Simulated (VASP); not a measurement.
# VH2 (Fm-3m) in VASP: single point with LDA+U

Aim: the single point of VH2 with LDA+U.

Everything below comes from runs of VASP 6.6.1. Logs are shortened: lines on timing, memory, paths and dates and some standing lists are left out, and cuts for length are marked.

### Step 1. The cell of the first run

Symmetry: Fm-3m, No. 225, cubic system. Conventional cell: a = 4.271 Å, b = 4.271 Å, c = 4.271 Å, α = 90.00°, β = 90.00°, γ = 90.00°. Within 2.5 Å of V (site symmetry m-3m) lie 8 H at 1.85 Å. H (site symmetry -43m) has 4 V at 1.85 Å and 6 H at 2.14 Å within 2.5 Å.

### Step 2. Single point, LDA+U, collinear spin

INCAR

```
SYSTEM = VH2
PREC = Accurate
ENCUT = 520
EDIFF = 1E-7
ISMEAR = 0
SIGMA = 0.1
LREAL = .False.
LASPH = .True.
NELM = 150
ALGO = Normal
ISIF = 2
LWAVE = .False.
LCHARG = .False.
ISPIN = 2
MAGMOM = 0 2 0 0 0 0
LORBIT = 11
LMAXMIX = 4
LDAU = .True.
LDAUTYPE = 2
LDAUL = 2 -1
LDAUU = 5.5 0
LDAUJ = 0 0
LDAUPRINT = 1
ISYM = 0
NBANDS = 28
```

KPOINTS

```
Automatic mesh
0
Gamma
  5 6 7
  0 0 0
```

POSCAR

```
VH2
1.0
   -2.1355000000     -2.1355000000     -4.2710000000
    2.1355000000     -2.1355000000      0.0000000000
   -2.1355000000     -2.1355000000      0.0000000000
V H
2 4
Direct
    0.0000000000      0.0000000000      0.0000000000
    0.5000000000      0.5000000000      0.0000000000
    0.7500000000      0.0000000000      0.7500000000
    0.2500000000      0.5000000000      0.7500000000
    0.7500000000      0.5000000000      0.2500000000
    0.2500000000      0.0000000000      0.2500000000
```

Potentials or basis: VASP PAW LDA potentials, release 64 (V_sv, H).

Started as:

```bash
> cat potpaw_LDA.64/V_sv/POTCAR potpaw_LDA.64/H/POTCAR > POTCAR
> mpirun -np 1 vasp_std > vasp.out
```

OUTCAR:

```text
SYSTEM = VH2
   PREC = Accurate
   ENCUT = 520
   EDIFF = 1E-7
   ISMEAR = 0
   LREAL = .False.
   LASPH = .True.
   NELM = 150
   ISIF = 2
   ISPIN = 2
   LORBIT = 11
   ISYM = 0

 ion  position               nearest neighbor table
   1  0.000  0.000  0.000-   3 1.85   4 1.85   5 1.85   6 1.85   4 1.85   5 1.85   6 1.85   3 1.85

   2  0.500  0.500  0.000-   4 1.85   3 1.85   6 1.85   5 1.85   3 1.85   6 1.85   4 1.85   5 1.85

   3  0.750  0.000  0.750-   2 1.85   1 1.85   2 1.85   1 1.85
   4  0.250  0.500  0.750-   1 1.85   2 1.85   1 1.85   2 1.85
   5  0.750  0.500  0.250-   2 1.85   1 1.85   1 1.85   2 1.85
   6  0.250  0.000  0.250-   1 1.85   2 1.85   2 1.85   1 1.85

IMPORTANT INFORMATION: All symmetrisations will be switched off!
NOSYMM: (Re-)initialisation of all symmetry stuff for point group C_1.

----------------------------------------------------------------------------------------

                                     Primitive cell

  volume of cell :      38.9546

  direct lattice vectors                    reciprocal lattice vectors
    -2.135500000 -2.135500000 -4.271000000     0.000000000  0.000000000 -0.234137204
     2.135500000 -2.135500000  0.000000000     0.234137204 -0.234137204  0.000000000
    -2.135500000 -2.135500000  0.000000000    -0.234137204 -0.234137204  0.234137204

  length of vectors
     5.230885346  3.020053062  3.020053062     0.234137204  0.331120010  0.405537534

  position of ions in fractional coordinates (direct lattice)
     0.000000000  0.000000000  0.000000000
     0.500000000  0.500000000  0.000000000
     0.750000000  0.000000000  0.750000000
     0.250000000  0.500000000  0.750000000
     0.750000000  0.500000000  0.250000000
     0.250000000  0.000000000  0.250000000

  ion indices of the primitive-cell ions
   primitive index   ion index
                 1           1
                 2           2
                 3           3
                 4           4
                 5           5
                 6           6

----------------------------------------------------------------------------------------

 KPOINTS: Automatic mesh

Automatic generation of k-mesh.
 Grid dimensions read from file:
 generate k-points for:    5    6    7

 Generating k-lattice:

  Cartesian coordinates                     Fractional coordinates (reciprocal lattice)
     0.000000000  0.000000000 -0.046827441     0.200000000  0.000000000  0.000000000
     0.039022867 -0.039022867  0.000000000     0.000000000  0.166666667  0.000000000
    -0.033448172 -0.033448172  0.033448172     0.000000000  0.000000000  0.142857143

  Length of vectors
     0.046827441  0.055186668  0.057933933

  Shift w.r.t. Gamma in fractional coordinates (k-lattice)
     0.000000000  0.000000000  0.000000000

 -----------------------------------------------------------------------------
|                                                                             |
|           W    W    AA    RRRRR   N    N  II  N    N   GGGG   !!!           |
|           W    W   A  A   R    R  NN   N  II  NN   N  G    G  !!!           |
|           W    W  A    A  R    R  N N  N  II  N N  N  G       !!!           |
|           W WW W  AAAAAA  RRRRR   N  N N  II  N  N N  G  GGG   !            |
|           WW  WW  A    A  R   R   N   NN  II  N   NN  G    G                |
|           W    W  A    A  R    R  N    N  II  N    N   GGGG   !!!           |
|                                                                             |
|     Your reciprocal lattice and k-lattice belong to different lattice       |
|     classes:                                                                |
|                                                                             |
|        The reciprocal lattice is simple tetragonal,                         |
|        whereas your k-lattice is simple monoclinic.                         |
|                                                                             |
|     Results are often still useful ...                                      |
|                                                                             |
 -----------------------------------------------------------------------------

 WARNING: IBZKPT: internal override: KBLOWUP is changed to .FALSE.
      ... skipping the blow-up phase ...

 Subroutine IBZKPT returns following result:
 ===========================================

 Found    106 irreducible k-points:

 Following reciprocal coordinates:
[... 86 lines left out ...]
 number of electron      29.9999996 magnetization       0.0000181

atom =   1  type =  1  l = 2

 onsite density matrix

spin component  1

  0.1156  0.0001 -0.0002  0.0001  0.0000
  0.0001  0.1084  0.0000  0.0004 -0.0000
 -0.0002  0.0000  0.0244  0.0000  0.0000
  0.0001  0.0004  0.0000  0.1084  0.0000
  0.0000 -0.0000  0.0000  0.0000  0.0780

spin component  2

  0.1648  0.0021 -0.0018  0.0021  0.0000
  0.0021  0.5382  0.0006 -0.0045  0.0001
 -0.0018  0.0006  0.7215  0.0006  0.0000
  0.0021 -0.0045  0.0006  0.5382 -0.0001
  0.0000  0.0001  0.0000 -0.0001  0.8229

 occupancies and eigenvectors

  o =  0.0244  v =  0.0025 -0.0004  1.0000 -0.0004 -0.0000  0.0000  0.0000  0.0000  0.0000  0.0000      0.0000  0.0000  0.0000  0.0000  0.0000  0.0000  0.0000  0.0000  0.0000  0.0000
  o =  0.0780  v =  0.0000 -0.0004 -0.0000  0.0004 -1.0000  0.0000  0.0000  0.0000  0.0000  0.0000      0.0000  0.0000  0.0000  0.0000  0.0000  0.0000  0.0000  0.0000  0.0000  0.0000
  o =  0.1080  v =  0.0000  0.7071  0.0000 -0.7071 -0.0006  0.0000  0.0000  0.0000  0.0000  0.0000      0.0000  0.0000  0.0000  0.0000  0.0000  0.0000  0.0000  0.0000  0.0000  0.0000
  o =  0.1088  v =  0.0246 -0.7069 -0.0006 -0.7069 -0.0000  0.0000  0.0000  0.0000  0.0000  0.0000      0.0000  0.0000  0.0000  0.0000  0.0000  0.0000  0.0000  0.0000  0.0000  0.0000
  o =  0.1156  v =  0.9997  0.0174 -0.0025  0.0174  0.0000  0.0000  0.0000  0.0000  0.0000  0.0000      0.0000  0.0000  0.0000  0.0000  0.0000  0.0000  0.0000  0.0000  0.0000  0.0000
  o =  0.1647  v =  0.0000  0.0000  0.0000  0.0000  0.0000  1.0000 -0.0058  0.0032 -0.0058 -0.0000      0.0000  0.0000  0.0000  0.0000  0.0000  0.0000  0.0000  0.0000  0.0000  0.0000
  o =  0.5337  v =  0.0000  0.0000  0.0000  0.0000  0.0000 -0.0082 -0.7071  0.0045 -0.7071 -0.0000      0.0000  0.0000  0.0000  0.0000  0.0000  0.0000  0.0000  0.0000  0.0000  0.0000
  o =  0.5428  v =  0.0000  0.0000  0.0000  0.0000  0.0000 -0.0000 -0.7071  0.0000  0.7071  0.0006      0.0000  0.0000  0.0000  0.0000  0.0000  0.0000  0.0000  0.0000  0.0000  0.0000
  o =  0.7215  v =  0.0000  0.0000  0.0000  0.0000  0.0000  0.0031 -0.0032 -1.0000 -0.0032  0.0000      0.0000  0.0000  0.0000  0.0000  0.0000  0.0000  0.0000  0.0000  0.0000  0.0000
  o =  0.8229  v =  0.0000  0.0000  0.0000  0.0000  0.0000  0.0000  0.0004  0.0000 -0.0004  1.0000      0.0000  0.0000  0.0000  0.0000  0.0000  0.0000  0.0000  0.0000  0.0000  0.0000

atom =   2  type =  1  l = 2

 onsite density matrix

spin component  1

  0.1648  0.0021 -0.0018  0.0021  0.0000
  0.0021  0.5382  0.0006 -0.0045  0.0001
 -0.0018  0.0006  0.7215  0.0006  0.0000
  0.0021 -0.0045  0.0006  0.5382 -0.0001
  0.0000  0.0001  0.0000 -0.0001  0.8229

spin component  2

  0.1157  0.0001 -0.0002  0.0001  0.0000
  0.0001  0.1084  0.0000  0.0005 -0.0000
 -0.0002  0.0000  0.0244  0.0000  0.0000
  0.0001  0.0005  0.0000  0.1084  0.0000
  0.0000 -0.0000  0.0000  0.0000  0.0780

 occupancies and eigenvectors

  o =  0.0244  v =  0.0000  0.0000  0.0000  0.0000  0.0000  0.0025 -0.0003  1.0000 -0.0003 -0.0000      0.0000  0.0000  0.0000  0.0000  0.0000  0.0000  0.0000  0.0000  0.0000  0.0000
  o =  0.0780  v =  0.0000  0.0000  0.0000  0.0000  0.0000 -0.0000  0.0004  0.0000 -0.0004  1.0000      0.0000  0.0000  0.0000  0.0000  0.0000  0.0000  0.0000  0.0000  0.0000  0.0000
  o =  0.1079  v =  0.0000  0.0000  0.0000  0.0000  0.0000  0.0000 -0.7071  0.0000  0.7071  0.0006      0.0000  0.0000  0.0000  0.0000  0.0000  0.0000  0.0000  0.0000  0.0000  0.0000
  o =  0.1088  v =  0.0000  0.0000  0.0000  0.0000  0.0000  0.0248 -0.7069 -0.0005 -0.7069  0.0000      0.0000  0.0000  0.0000  0.0000  0.0000  0.0000  0.0000  0.0000  0.0000  0.0000
  o =  0.1157  v =  0.0000  0.0000  0.0000  0.0000  0.0000  0.9997  0.0175 -0.0025  0.0175  0.0000      0.0000  0.0000  0.0000  0.0000  0.0000  0.0000  0.0000  0.0000  0.0000  0.0000
  o =  0.1647  v =  1.0000 -0.0058  0.0032 -0.0058 -0.0000  0.0000  0.0000  0.0000  0.0000  0.0000      0.0000  0.0000  0.0000  0.0000  0.0000  0.0000  0.0000  0.0000  0.0000  0.0000
  o =  0.5337  v = -0.0082 -0.7071  0.0045 -0.7071 -0.0000  0.0000  0.0000  0.0000  0.0000  0.0000      0.0000  0.0000  0.0000  0.0000  0.0000  0.0000  0.0000  0.0000  0.0000  0.0000
  o =  0.5428  v = -0.0000 -0.7071  0.0000  0.7071  0.0006  0.0000  0.0000  0.0000  0.0000  0.0000      0.0000  0.0000  0.0000  0.0000  0.0000  0.0000  0.0000  0.0000  0.0000  0.0000
  o =  0.7215  v =  0.0031 -0.0032 -1.0000 -0.0032  0.0000  0.0000  0.0000  0.0000  0.0000  0.0000      0.0000  0.0000  0.0000  0.0000  0.0000  0.0000  0.0000  0.0000  0.0000  0.0000
  o =  0.8229  v =  0.0000  0.0004  0.0000 -0.0004  1.0000  0.0000  0.0000  0.0000  0.0000  0.0000      0.0000  0.0000  0.0000  0.0000  0.0000  0.0000  0.0000  0.0000  0.0000  0.0000

 number of electron      29.9999996 magnetization      -0.0000893

 Free energy of the ion-electron system (eV)
  ---------------------------------------------------
  ext. energy  EPLUGINS =         0.00000000
  ---------------------------------------------------
  free energy    TOTEN  =       -25.93920484 eV

  energy without entropy =      -25.93609105  energy(sigma->0) =      -25.93764795

 E-fermi :   8.4694     XC(G=0): -12.3300

 val. band max:        8.4424874837   @ k =   0.0000   0.0000   0.1429
 cond. band min:       8.5262718530   @ k =   0.4000  -0.1667   0.1429
 fundamental gap:      0.0837843692
 Fermi energy:         8.4693971771

 spin component 1

 k-point     1 :       0.0000    0.0000    0.0000
  band No.  band energies     occupation
      1     -56.2414      1.00000
      2     -54.1309      1.00000
      3     -30.5183      1.00000
      4     -30.5160      1.00000
      5     -30.4981      1.00000
      6     -28.5285      1.00000
[... 1433 lines left out ...]
     26      20.4397      0.00000
     27      21.6326      0.00000

 [... further k-points ...]

 [bands above 27 left out]

------------------------ aborting loop because EDIFF is reached ----------------------------------------

  FORCE on cell =-STRESS in cart. coord.  units (eV):
  Direction    XX          YY          ZZ          XY          YZ          ZX
  --------------------------------------------------------------------------------------
  -------------------------------------------------------------------------------------
  Total        4.7031546      4.7031529      1.9269698     -0.0424289      0.0234400      0.0234399
  in kB      193.4376998    193.4376298     79.2550201     -1.7450741      0.9640718      0.9640685
  external PRESSURE =     155.3767832 kB  Pullay stress =       0.0000000 kB

 VOLUME and BASIS-vectors are now :
 -----------------------------------------------------------------------------
  energy-cutoff  :      520.00
  volume of cell :       38.95
      direct lattice vectors                 reciprocal lattice vectors
    -2.135500000 -2.135500000 -4.271000000     0.000000000  0.000000000 -0.234137204
     2.135500000 -2.135500000  0.000000000     0.234137204 -0.234137204  0.000000000
    -2.135500000 -2.135500000  0.000000000    -0.234137204 -0.234137204  0.234137204

 POSITION                                       TOTAL-FORCE (eV/Angst)
 -----------------------------------------------------------------------------------
      0.00000      0.00000      0.00000         0.000003     -0.000000      0.000000
      0.00000     -2.13550     -2.13550         0.000003     -0.000000      0.000000
     -3.20325     -3.20325     -3.20325        -0.001158     -0.001157     -0.001260
     -1.06775     -3.20325     -1.06775        -0.001156     -0.001155     -0.001348
     -1.06775     -3.20325     -3.20325         0.001153      0.001155      0.001348
     -1.06775     -1.06775     -1.06775         0.001156      0.001157      0.001260
 -----------------------------------------------------------------------------------
    total drift:                                0.000000     -0.000000     -0.000000

  FREE ENERGIE OF THE ION-ELECTRON SYSTEM (eV)
  ---------------------------------------------------
  free  energy   TOTEN  =       -25.9392048398 eV

  energy  without entropy=      -25.9360910507  energy(sigma->0) =      -25.93764795

 total charge

# of ion       s       p       d       tot
------------------------------------------
    1        2.215   6.228   3.190  11.633
    2        2.215   6.228   3.190  11.633
    3        0.582   0.021   0.000   0.603
    4        0.582   0.021   0.000   0.603
    5        0.582   0.021   0.000   0.603
    6        0.582   0.021   0.000   0.603
--------------------------------------------------
tot          6.757  12.541   6.380  25.678

 magnetization (x)

# of ion       s       p       d       tot
------------------------------------------
    1       -0.021  -0.031  -2.338  -2.390
    2        0.021   0.031   2.338   2.390
    3       -0.000   0.000   0.000  -0.000
    4        0.000  -0.000   0.000   0.000
    5        0.000  -0.000   0.000   0.000
    6       -0.000   0.000   0.000  -0.000
--------------------------------------------------
tot          0.000  -0.000   0.000   0.000
```

Run time: 3.6 min. Hardware: 1 thread of Intel Xeon 8481C, shared host; peak memory 0.27 GiB.

Results:

| Item | Value |
| --- | --- |
| Free energy | -25.9392 eV |
| Pressure | 15.5 GPa |
| Band gap on the k mesh | zero (filled and empty bands overlap) |
| Net moment | 0.00 μB per cell |
| Site moments | V -2.39, +2.39; H -0.00, +0.00 (each value once) μB |
| Valence electrons inside the program's atomic spheres | V 11.63; H 0.60 |

Levels at points of the mesh, in eV from the Fermi level:
Spin up:
```
           k point  band 13  band 14  band 15  band 16  band 17  band 18
(0.00, 0.00, 0.00)    -1.81    -1.28    -1.24     0.36     0.78     1.44
(0.00, 0.50, 0.00)    -2.88    -2.67    -0.77     0.30     1.88     2.75
```
Spin down:
| k point | band 12 | band 13 | band 14 | band 15 | band 16 | band 17 | band 18 | band 19 |
| --- | --- | --- | --- | --- | --- | --- | --- | --- |
| (0.00, 0.00, 0.00) | -4.28 | -1.81 | -1.28 | -1.24 | 0.36 | 0.78 | 1.44 | 3.46 |
| (0.00, 0.50, 0.00) | -4.87 | -2.88 | -2.67 | -0.77 | 0.30 | 1.88 | 2.75 | 3.07 |

Eigenvalues of the final occupation matrices:
```
    site  spin  trace               eigenvalues
site 1 d     1   0.43  0.02 0.08 0.11 0.11 0.12
site 1 d     2   2.79  0.16 0.53 0.54 0.72 0.82
site 2 d     1   2.79  0.16 0.53 0.54 0.72 0.82
site 2 d     2   0.43  0.02 0.08 0.11 0.11 0.12
```

Caveat: the stress differs along the axes, from 8 to 19 GPa; the U is typed as a test and isn't derived for this compound.

The gap in the log of VASP goes by the Fermi energy; the results here count the filled bands.